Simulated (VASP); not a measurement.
A run of VASP 6.6.1 is set up as follows.

The input INCAR:

```
SYSTEM = Si25C24
  PREC = Accurate
  ENCUT = 520
  EDIFF = 1E-6
  ISMEAR = 0
  SIGMA = 0.01
  LREAL = Auto
  LASPH = .TRUE.
  NELM = 200
  ALGO = Normal
  ISIF = 2
  LWAVE = .FALSE.
  LCHARG = .FALSE.
  ISPIN = 2
  MAGMOM = 0 0 0 0 0.1 0 0 0 0.1 0 0 0.1 0 0.1 0 0 0 0 0.1 0 0 0.1 0 0 0.1 0 0 0 0 0 0 0 0 0 0 0 0 0 0 0 0 0.1 0 0 0 0 0 0.1 0.1
  LORBIT = 11
  GGA = PE
  NBANDS = 132
  NELECT = 193.0
  GGA_COMPAT = .FALSE.
  KPAR = 2
  NCORE = 2
```

Contents of KPOINTS:

```
Automatic mesh
0
Gamma
  2 2 2
  0.5 0.5 0.5
```

Contents of POSCAR:

```
Si25C24
1.0
    3.0919365161      5.3553911397      5.0742922929
   -6.1838730322      0.0000000000      5.0742922929
    3.0919365161     -5.3553911397      5.0742922929
Si C
25 24
Direct
    0.3343329076      0.6645655913      0.5027823412
    0.6665036988      0.9978066261      0.8291916053
    0.4995029752      0.8298001792      0.1670652000
    0.5027823412      0.3343329076      0.6645655913
    0.3570750068      0.1746974365      0.9931494971
    0.6645655913      0.5027823412      0.3343329076
    0.9978066261      0.8291916053      0.6665036988
    0.8291916053      0.6665036988      0.9978066261
    0.1746974365      0.9931494971      0.3570750068
    0.8298001792      0.1670652000      0.4995029752
    0.1670652000      0.4995029752      0.8298001792
    0.9931494971      0.3570750068      0.1746974365
    0.5009532780      0.6648786679      0.8315257181
    0.8159282840      0.9900028400      0.1622057839
    0.6648786679      0.8315257181      0.5009532780
    0.6685737200      0.3356095833      0.9983444471
    0.5005698126      0.1679023150      0.3346887028
    0.8315257181      0.5009532780      0.6648786679
    0.1622057839      0.8159282840      0.9900028400
    0.9983444471      0.6685737200      0.3356095833
    0.3356095833      0.9983444471      0.6685737200
    0.9900028400      0.1622057839      0.8159282840
    0.3346887028      0.5005698126      0.1679023150
    0.1679023150      0.3346887028      0.5005698126
    0.0846805984      0.0846805984      0.0846805984
    0.4581805190      0.7912175838      0.6262606795
    0.7882991609      0.1255982890      0.9560759828
    0.6174862236      0.9573047690      0.2942657660
    0.6262606795      0.4581805190      0.7912175838
    0.4627332809      0.2944841745      0.1275610310
    0.7912175838      0.6262606795      0.4581805190
    0.1255982890      0.9560759828      0.7882991609
    0.9560759828      0.7882991609      0.1255982890
    0.2944841745      0.1275610310      0.4627332809
    0.9573047690      0.2942657660      0.6174862236
    0.2942657660      0.6174862236      0.9573047690
    0.1275610310      0.4627332809      0.2944841745
    0.2926791850      0.4559290104      0.6262089168
    0.6220413278      0.7931280081      0.9580532660
    0.4559290104      0.6262089168      0.2926791850
    0.4619933317      0.1253052639      0.7877797503
    0.2873029963      0.9620644297      0.1251546821
    0.6262089168      0.2926791850      0.4559290104
    0.9580532660      0.6220413278      0.7931280081
    0.7877797503      0.4619933317      0.1253052639
    0.1253052639      0.7877797503      0.4619933317
    0.7931280081      0.9580532660      0.6220413278
    0.1251546821      0.2873029963      0.9620644297
    0.9620644297      0.1251546821      0.2873029963
```

Potentials or basis: VASP PAW PBE potentials, release 64 (Si, C).

Command:

```sh
$ cat potpaw_PBE.64/Si/POTCAR potpaw_PBE.64/C/POTCAR > POTCAR
$ mpirun -np 4 vasp_std > vasp.out
```

(1) Predict the site moments.

(2) Predict the largest force.

(3) Predict the net moment.

Answers

(1) Si +0.00, +0.01, +0.22 (each value once); C +0.00, +0.02, +0.01 (each value once) μB.

(2) 0.020 eV/Å.

(3) 1.00 μB per cell.

Caveat: the cell carries a net charge on a neutralising background, which shifts energy and pressure; the cell differs from its parent crystal (with an interstitial atom, then relaxed in part).

Timing: a run of the PBE single point behind this (49 atoms in its input) took 1.9 min (wall time) on 4 MPI ranks of Intel Xeon Platinum 8488C (Sapphire Rapids). The host was shared, so the time is rough.
